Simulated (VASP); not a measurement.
FrF: single point with PBE

FrF:

```
Fr F
1.0
     3.81520    0.00000    0.00000
     0.00000    3.81520    0.00000
     0.00000    0.00000    3.92966
Fr F
1 1
Direct
  0.00000 0.00000 0.00000
  0.50000 0.50000 0.50000
```

```json
{
 "Program": "VASP 6.6.1",
 "Task": "single point",
 "Functional": "PBE",
 "Potentials or basis": "VASP PAW PBE potentials, release 64 (Fr_sv, F)",
 "Cutoff": "600 eV",
 "k mesh": "10 × 10 × 10",
 "Occupations": "gaussian, width 0.05 eV",
 "Spin": "no spin polarisation"
}
```

| Quantity | Value |
| --- | --- |
| Pressure | -0.7 GPa |
| Band gap on the k mesh | 4.71 eV |

Stress tensor (GPa, compression positive):
```
-0.13  0.00  0.00
 0.00 -0.13  0.00
 0.00  0.00 -1.85
```

Levels at points of the mesh, in eV from the valence-band top:
| k point | band 5 | band 6 | band 7 | band 8 | band 9 | band 10 | band 11 | band 12 |
| --- | --- | --- | --- | --- | --- | --- | --- | --- |
| (0.00, 0.00, 0.00) | -4.19 | -0.03 | 0.00 | 0.00 | 4.71 | 6.12 | 6.16 | 13.10 |
| (0.50, 0.00, 0.00) | -3.88 | -0.74 | -0.31 | -0.23 | 6.94 | 7.09 | 10.25 | 10.49 |
| (0.50, 0.50, 0.00) | -3.82 | -0.22 | -0.14 | -0.14 | 5.91 | 7.10 | 9.94 | 9.94 |
| (0.00, 0.00, 0.50) | -3.93 | -0.74 | -0.24 | -0.24 | 6.75 | 6.93 | 10.50 | 10.74 |
| (0.50, 0.00, 0.50) | -3.72 | -0.17 | -0.11 | -0.10 | 6.12 | 6.95 | 10.18 | 10.46 |
| (0.50, 0.50, 0.50) | -5.26 | -0.75 | -0.74 | -0.74 | 7.52 | 7.85 | 7.85 | 12.46 |

Run time: 49 s on 1 thread of Intel(R) Xeon(R) 6975P-C (Granite Rapids), on a shared host, peak memory 0.31 GiB.

Caveat: spin-orbit coupling is left out, which moves the levels of the heavy elements. A k mesh can miss the band edges.
